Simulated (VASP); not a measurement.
# Rh in VASP: notebook

Runs on Rh. Level: PBE+D3(BJ). Tasks: single point.

Everything below comes from runs of VASP 6.6.1. Logs are shortened: lines on timing, memory, paths and dates and some standing lists are left out, and cuts for length are marked.

**1. The cell of the first run**

The cell holds a slab with vacuum, 12 atoms: a = 4.646 Å, b = 4.646 Å, c = 23.570 Å, α = 90.00°, β = 90.00°, γ = 120.00°.

**2. Single point, PBE+D3(BJ)**

Contents of INCAR:

```
  PREC = Accurate
  ENCUT = 520
  EDIFF = 1E-7
  ISMEAR = 0
  SIGMA = 0.1
  LREAL = False
  LASPH = True
  NELM = 80
  ALGO = Normal
  ISIF = 2
  LWAVE = False
  LCHARG = False
  LDIPOL = True
  IDIPOL = 3
  DIPOL = 0.5 0.5 0.499
  GGA = PE
  IVDW = 12
  NBANDS = 102
```

Contents of KPOINTS:

```
regular mesh
0
Gamma
  6 6 1
```

Contents of POSCAR:

```
Rh
1.0
    4.6459122621      0.0000000000      0.0000000000
   -2.3229561310      4.0234780427      0.0000000000
    0.0000000000      0.0000000000     23.5703121307
Rh
12
Direct
    0.0000000000      0.3333333333      0.3606231412
    0.3333333333      0.0000000000      0.3606231412
    0.6666666667      0.6666666667      0.3606231412
    0.3333333333      0.3333333333      0.4535410471
    0.6666666667      0.0000000000      0.4535410471
    0.0000000000      0.6666666667      0.4535410471
    0.6666666667      0.3333333333      0.5447070090
    0.0000000000      0.0000000000      0.5447070090
    0.3333333333      0.6666666667      0.5447070090
    0.0000000000      0.3333333333      0.6368780310
    0.3333333333      0.0000000000      0.6368780310
    0.6666666667      0.6666666667      0.6368780310
```

Potentials or basis: VASP PAW PBE potentials, release 64 (Rh_pv).

Launch:

```sh
cat potpaw_PBE.64/Rh_pv/POTCAR > POTCAR
mpirun -np 1 vasp_std > vasp.out
```

OUTCAR:

```text
PREC = Accurate
   ENCUT = 520
   EDIFF = 1E-7
   ISMEAR = 0
   LREAL = False
   LASPH = True
   NELM = 80
   ISIF = 2
   GGA = PE
   IVDW = 12
 IVDW          = 12

 ion  position               nearest neighbor table
   1  0.000  0.333  0.361-   3 2.68   2 2.68   2 2.68   3 2.68   3 2.68   2 2.68   5 2.68   4 2.68
                             6 2.68
   2  0.333  0.000  0.361-   1 2.68   3 2.68   1 2.68   3 2.68   3 2.68   1 2.68   4 2.68   6 2.68
                             5 2.68
   3  0.667  0.667  0.361-   1 2.68   2 2.68   2 2.68   2 2.68   1 2.68   1 2.68   5 2.68   6 2.68
                             4 2.68
   4  0.333  0.333  0.454-   8 2.65   9 2.65   7 2.65   6 2.68   5 2.68   5 2.68   5 2.68   6 2.68
                             6 2.68   2 2.68   1 2.68   3 2.68
   5  0.667  0.000  0.454-   7 2.65   8 2.65   9 2.65   6 2.68   4 2.68   6 2.68   4 2.68   4 2.68
                             6 2.68   3 2.68   1 2.68   2 2.68
   6  0.000  0.667  0.454-   8 2.65   9 2.65   7 2.65   4 2.68   5 2.68   5 2.68   4 2.68   5 2.68
                             4 2.68   2 2.68   3 2.68   1 2.68
   7  0.667  0.333  0.545-   5 2.65   6 2.65   4 2.65  10 2.67  11 2.67  12 2.67   9 2.68   8 2.68
                             9 2.68   8 2.68   8 2.68   9 2.68
   8  0.000  0.000  0.545-   6 2.65   4 2.65   5 2.65  10 2.67  12 2.67  11 2.67   9 2.68   7 2.68
                             9 2.68   7 2.68   7 2.68   9 2.68
   9  0.333  0.667  0.545-   6 2.65   5 2.65   4 2.65  11 2.67  10 2.67  12 2.67   7 2.68   8 2.68
[... 14 lines left out ...]
 A1 = (   4.6459122621,   0.0000000000,   0.0000000000)
 A2 = (  -2.3229561310,   4.0234780427,   0.0000000000)
 A3 = (   0.0000000000,   0.0000000000,  23.5703121307)

Analysis of symmetry for initial positions (statically):
=====================================================================
 Subroutine PRICEL returns following result:

  LATTYP: Found a hexagonal cell.
 ALAT       =     2.6823186949
 C/A-ratio  =     8.7872899576

  Lattice vectors:

 A1 = (  -2.3229561306,  -1.3411593478,   0.0000000000)
 A2 = (   2.3229561308,  -1.3411593474,   0.0000000000)
 A3 = (   0.0000000000,   0.0000000000,  23.5703121307)

   3 primitive cells build up your supercell.

 Routine SETGRP: Setting up the symmetry group for a
 hexagonal supercell.

 Subroutine GETGRP returns: Found  6 space group operations
 (whereof  6 operations were pure point group operations)
 out of a pool of 24 trial point group operations.

The static configuration has the point symmetry C_3v.

Analysis of symmetry for dynamics (positions and initial velocities):
=====================================================================
 Subroutine PRICEL returns following result:

  LATTYP: Found a hexagonal cell.
 ALAT       =     2.6823186949
 C/A-ratio  =     8.7872899576

  Lattice vectors:

 A1 = (  -2.3229561306,  -1.3411593478,   0.0000000000)
 A2 = (   2.3229561308,  -1.3411593474,   0.0000000000)
 A3 = (   0.0000000000,   0.0000000000,  23.5703121307)

   3 primitive cells build up your supercell.

 Routine SETGRP: Setting up the symmetry group for a
 hexagonal supercell.

 Subroutine GETGRP returns: Found  6 space group operations
 (whereof  6 operations were pure point group operations)
 out of a pool of 24 trial point group operations.

The dynamic configuration has the point symmetry C_3v.

 Subroutine INISYM returns: Found  6 space group operations
 (whereof  6 operations are pure point group operations),
 and found     3 'primitive' translations

----------------------------------------------------------------------------------------

                                     Primitive cell

  volume of cell :     146.8645

  direct lattice vectors                    reciprocal lattice vectors
    -2.322956131 -1.341159348  0.000000000    -0.215242980 -0.372811777  0.000000000
     2.322956131 -1.341159347  0.000000000     0.215242980 -0.372811777  0.000000000
     0.000000000  0.000000000 23.570312131     0.000000000  0.000000000  0.042426252

  length of vectors
     2.682318695  2.682318695 23.570312131     0.430485960  0.430485960  0.042426252

  position of ions in fractional coordinates (direct lattice)
     0.666666667  0.333333333  0.360623141
     0.333333333  0.666666667  0.453541047
     0.000000000  0.000000000  0.544707009
     0.666666667  0.333333333  0.636878031
[... 22 lines left out ...]

  Length of vectors
     0.041423531  0.041423531  0.042426252

  Shift w.r.t. Gamma in fractional coordinates (k-lattice)
     0.000000000  0.000000000  0.000000000

 Subroutine IBZKPT returns following result:
 ===========================================

 Found      7 irreducible k-points:

 Following reciprocal coordinates:
            Coordinates               Weight
  0.000000  0.000000  0.000000      1.000000
  0.166667  0.000000  0.000000      6.000000
  0.333333  0.000000  0.000000      6.000000
  0.500000  0.000000  0.000000      3.000000
  0.166667  0.166667  0.000000      6.000000
  0.333333  0.166667  0.000000     12.000000
  0.333333  0.333333  0.000000      2.000000
   k-points           NKPTS =      7   k-points in BZ     NKDIM =      7   number of bands    NBANDS=    102
   number of dos      NEDOS =    301   number of ions     NIONS =     12
   total plane-waves  NPLWV = 233280
   dimension x,y,z NGX =    36 NGY =   36 NGZ =  180
   dimension x,y,z NGXF=    72 NGYF=   72 NGZF=  360
   ions per type =              12
   NGX,Y,Z   is equivalent  to a cutoff of  12.88, 12.88, 12.70 a.u.
   NGXF,Y,Z  is equivalent  to a cutoff of  25.76, 25.76, 25.39 a.u.
 SYSTEM =  unknown system
   PREC   = accura    normal or accurate (medium, high low for compatibility)
   ISTART =      0    job   : 0-new  1-cont  2-samecut
   ICHARG =      2    charge: 1-file 2-atom 10-const
   ISPIN  =      1    spin polarized calculation?
   LNONCOLLINEAR =      F non collinear calculations
   LSORBIT =      F    spin-orbit coupling
   LASPH  =      T    aspherical Exc in radial PAW
   ENCUT  =  520.0 eV  38.22 Ry    6.18 a.u.   8.64  8.64 43.83*2*pi/ulx,y,z
   NELM   =     80;   NELMIN=  2; NELMDL= -5     # of ELM steps
   EDIFF  = 0.1E-06   stopping-criterion for ELM
   LREAL  =      F    real-space projection
   EDIFFG = 0.1E-05   stopping-criterion for IOM
   NSW    =      0    number of steps for IOM
   IBRION =     -1    ionic relax: 0-MD 1-quasi-New 2-CG
   NFREE  =      0    steps in history (QN), initial steepest desc. (CG)
   ISIF   =      2    stress and relaxation
   ISYM   =      2    0-nonsym 1-usesym 2-fastsym
   POTIM  = 0.5000    time-step for ionic-motion
   TEBEG  =    0.0;   TEEND  =   0.0 temperature during run
   PSTRESS=    0.0 pullay stress
   NELECT =     180.0000    total number of electrons
   NUPDOWN=      -1.0000    fix difference up-down
   EMIN   =  10.00;   EMAX   =-10.00  energy-range for DOS
   EFERMI =   0.00;   METHOD = LEGACY
   ISMEAR =     0;   SIGMA  =   0.10  broadening in eV -4-tet -1-fermi 0-gaus
   EFERMI_NEDOS =   21; number of points for ismear=-14 and -15
   IALGO  =     38    algorithm
   IMIX   =      4    mixing-type and parameters
     AMIX     =   0.40;   BMIX     =  1.00
     AMIX_MAG =   1.60;   BMIX_MAG =  1.00
  volume/ion in A,a.u.               =      36.72       247.77
  Fermi-wavevector in a.u.,A,eV,Ry     =   1.214748  2.295542 20.076943  1.475614
  Thomas-Fermi vector in A             =   2.350158
   LORBIT       =      0    0 simple, 1 ext, 2 COOP (PROOUT), +10 PAW based schemes
   GGA     = PE    functional components
   LHFCALC =     F    Hartree Fock is set to
   AEXX    =    0.0000 exact exchange contribution
   IVDW    =    12    specifies the selected vdW correction
   LEPSILON=     F    determine dielectric tensor
   LRPA    =     F    only Hartree local field effects (RPA)
 non-spin polarized calculation
 Gauss-broadening in eV      SIGMA  =   0.10
  energy-cutoff  :      520.00
  volume of cell :      440.59
 maximum number of plane-waves:     11895
 NGX is ok and might be reduce to    36

 dipolmoment           0.000000      0.000000      0.000472 electrons x Angstroem

 number of electron     179.9999951 magnetization

 dipolmoment           0.000000      0.000000     -0.000845 electrons x Angstroem

 Free energy of the ion-electron system (eV)
  ---------------------------------------------------
  ext. energy  EPLUGINS =         0.00000000
  ---------------------------------------------------
  free energy    TOTEN  =       -82.35876159 eV

  energy without entropy =      -82.26659415  energy(sigma->0) =      -82.31267787

 E-fermi :   1.2793     XC(G=0):  -6.0219

 val. band max:        1.2658867027   @ k =   0.3333   0.3333   0.0000
 cond. band min:       1.2853332838   @ k =   0.3333   0.1667   0.0000
 fundamental gap:      0.0194465811
 Fermi energy:         1.2793309547

 k-point     1 :       0.0000    0.0000    0.0000
  band No.  band energies     occupation
      1     -45.9155      2.00000
      2     -45.7756      2.00000
      3     -45.7756      2.00000
      4     -45.7738      2.00000
      5     -45.7738      2.00000
      6     -45.7603      2.00000
[... 724 lines left out ...]
    101       1.8718      0.00000
    102       1.8718      0.00000

------------------------ aborting loop because EDIFF is reached ----------------------------------------

 vacuum level on the upper side and lower side of the slab       (xc-potential included)        -0.074        -0.066

 Edisp (eV)   -5.82358

 E8    (eV) :    -2.7107

  FORCE on cell =-STRESS in cart. coord.  units (eV):
  Direction    XX          YY          ZZ          XY          YZ          ZX
  --------------------------------------------------------------------------------------
  -------------------------------------------------------------------------------------
  Total      -5.37271    -5.37271    -0.87952    -0.00000     0.00000    -0.00000
  in kB     -19.53736   -19.53736    -3.19830    -0.00000     0.00000    -0.00000
  external pressure =      -14.09 kB  Pullay stress =        0.00 kB

 VOLUME and BASIS-vectors are now :
 -----------------------------------------------------------------------------
  energy-cutoff  :      520.00
  volume of cell :      440.59
      direct lattice vectors                 reciprocal lattice vectors
     4.645912262  0.000000000  0.000000000     0.215242980  0.124270592  0.000000000
    -2.322956131  4.023478043  0.000000000     0.000000000  0.248541185  0.000000000
     0.000000000  0.000000000 23.570312131     0.000000000  0.000000000  0.042426252

 POSITION                                       TOTAL-FORCE (eV/Angst)
 -----------------------------------------------------------------------------------
     -0.77432      1.34116      8.50000         0.000000      0.000000      0.132524
      1.54864      0.00000      8.50000         0.000000     -0.000000      0.132524
      1.54864      2.68232      8.50000        -0.000000      0.000000      0.132524
      0.77432      1.34116     10.69010         0.000000     -0.000000     -0.144721
      3.09727      0.00000     10.69010         0.000000     -0.000000     -0.144721
     -1.54864      2.68232     10.69010         0.000000     -0.000000     -0.144721
      2.32296      1.34116     12.83891        -0.000000     -0.000000      0.005836
      0.00000      0.00000     12.83891         0.000000     -0.000000      0.005836
     -0.00000      2.68232     12.83891        -0.000000     -0.000000      0.005836
     -0.77432      1.34116     15.01141        -0.000000      0.000000      0.006361
      1.54864      0.00000     15.01141        -0.000000      0.000000      0.006361
      1.54864      2.68232     15.01141         0.000000      0.000000      0.006361
 -----------------------------------------------------------------------------------
    total drift:                               -0.000000     -0.000001      0.001590

  FREE ENERGIE OF THE ION-ELECTRON SYSTEM (eV)
  ---------------------------------------------------
  free  energy   TOTEN  =       -88.1823396656 eV

  energy  without entropy=      -88.0901722265  energy(sigma->0) =      -88.13625595

 vacuum level on the upper side and lower side of the slab         6.341         6.349
```

Wall time 14 min (1 thread of Intel Xeon Platinum 8488C (Sapphire Rapids), shared host); peak memory 0.62 GiB.

What came out:

```yaml
Free_energy: -88.1823 eV
Largest_force: 0.145 eV/Å
Band_gap_on_the_k_mesh: zero (bands 90 and 91 overlap by 0.33 eV)
Dispersion_energy_per_atom: -0.485 eV
```

Forces on the atoms (eV/Å):
```
Rh   0.000  0.000  0.133
Rh   0.000  0.000  0.133
Rh   0.000  0.000  0.133
Rh   0.000  0.000 -0.145
Rh   0.000  0.000 -0.145
Rh   0.000  0.000 -0.145
Rh   0.000  0.000  0.006
Rh   0.000  0.000  0.006
Rh   0.000  0.000  0.006
Rh   0.000  0.000  0.006
Rh   0.000  0.000  0.006
Rh   0.000  0.000  0.006
```

Levels at points of the mesh, in eV from the Fermi level:
```tsv
k point	band 89	band 90	band 91	band 92	band 93	band 94
(0.00, 0.00, 0.00)	-0.22	-0.02	-0.02	0.09	0.15	0.15
(0.50, 0.00, 0.00)	0.16	0.16	0.25	0.25	0.30	0.32
```

**3. Single point, PBE+D3(BJ)**

Contents of INCAR:

```
PREC     = Accurate       # precision mode
ENCUT    = 400            # plane-wave cutoff, eV
EDIFF    = 1E-6           # SCF threshold, eV
ISMEAR   = 0              # smearing method
SIGMA    = 0.1            # smearing width, eV
LREAL    = False          # projectors in reciprocal space
LASPH    = True           # aspherical terms in the spheres
NELM     = 120            # most SCF steps
ALGO     = Normal         # electronic algorithm
ISIF     = 2              # what is computed and relaxed
LWAVE    = False          # write WAVECAR
LCHARG   = False          # write CHGCAR
LDIPOL   = True         
IDIPOL   = 3            
DIPOL    = 0.5 0.5 0.499
GGA      = PE             # functional
IVDW     = 12             # dispersion correction
NBANDS   = 134            # bands
GGA_COMPAT= False        
NELMDL   = -8
```

KPOINTS is that of step 2.

Contents of POSCAR:

```
Rh
1.0
    5.3646373903      0.0000000000      0.0000000000
   -2.6823186952      4.6459122621      0.0000000000
    0.0000000000      0.0000000000     23.5703121307
Rh
16
Direct
    0.3333333333      0.1666666667      0.3606231412
    0.3333333333      0.6666666667      0.3606231412
    0.8333333333      0.1666666667      0.3606231412
    0.8333333333      0.6666666667      0.3606231412
    0.6666666667      0.3333333333      0.4535410471
    0.6666666667      0.8333333333      0.4535410471
    0.1666666667      0.3333333333      0.4535410471
    0.1666666667      0.8333333333      0.4535410471
    0.0000000000      0.5000000000      0.5448556383
    0.0000000000      0.0000000000      0.5448556383
    0.5000000000      0.5000000000      0.5448556383
    0.5000000000      0.0000000000      0.5448556383
    0.3333333333      0.6666666667      0.6370722235
    0.3333333333      0.1666666667      0.6370722235
    0.8333333333      0.6666666667      0.6370722235
    0.8333333333      0.1666666667      0.6370722235
```

Potentials or basis: VASP PAW PBE potentials, release 64 (Rh_pv).

Launch:

```sh
cat potpaw_PBE.64/Rh_pv/POTCAR > POTCAR
mpirun -np 1 vasp_std > vasp.out
```

Wall time 29 min (1 thread of Oxide Virtual Turin-like, shared host); peak memory 0.57 GiB.

It converged, with:

```yaml
Free_energy: -117.5556 eV
Largest_force: 0.140 eV/Å
Band_gap_on_the_k_mesh: zero (bands 120 and 121 overlap by 1.00 eV)
Dispersion_energy_per_atom: -0.485 eV
```

Forces in eV/Å, atoms in the order of the input:
```
Rh   0.000  0.000  0.125
Rh   0.000  0.000  0.125
Rh   0.000  0.000  0.125
Rh   0.000  0.000  0.125
Rh   0.000  0.000 -0.140
Rh   0.000  0.000 -0.140
Rh   0.000  0.000 -0.140
Rh   0.000  0.000 -0.140
Rh   0.000  0.000  0.007
Rh   0.000  0.000  0.007
Rh   0.000  0.000  0.007
Rh   0.000  0.000  0.007
Rh   0.000  0.000  0.008
Rh   0.000  0.000  0.008
Rh   0.000  0.000  0.008
Rh   0.000  0.000  0.008
```

Levels at points of the mesh, in eV from the Fermi level:
| k point | band 118 | band 119 | band 120 | band 121 | band 122 | band 123 | band 124 | band 125 | band 126 | band 127 |
| --- | --- | --- | --- | --- | --- | --- | --- | --- | --- | --- |
| (0.00, 0.00, 0.00) | 0.35 | 0.46 | 0.46 | 0.52 | 0.52 | 0.52 | 0.72 | 0.72 | 0.72 | 1.04 |
| (0.50, 0.00, 0.00) | -0.72 | -0.69 | -0.69 | -0.53 | -0.53 | -0.05 | -0.05 | 0.15 | 0.15 | 0.54 |

The gap in the log of VASP goes by the Fermi energy; the results here count the filled bands.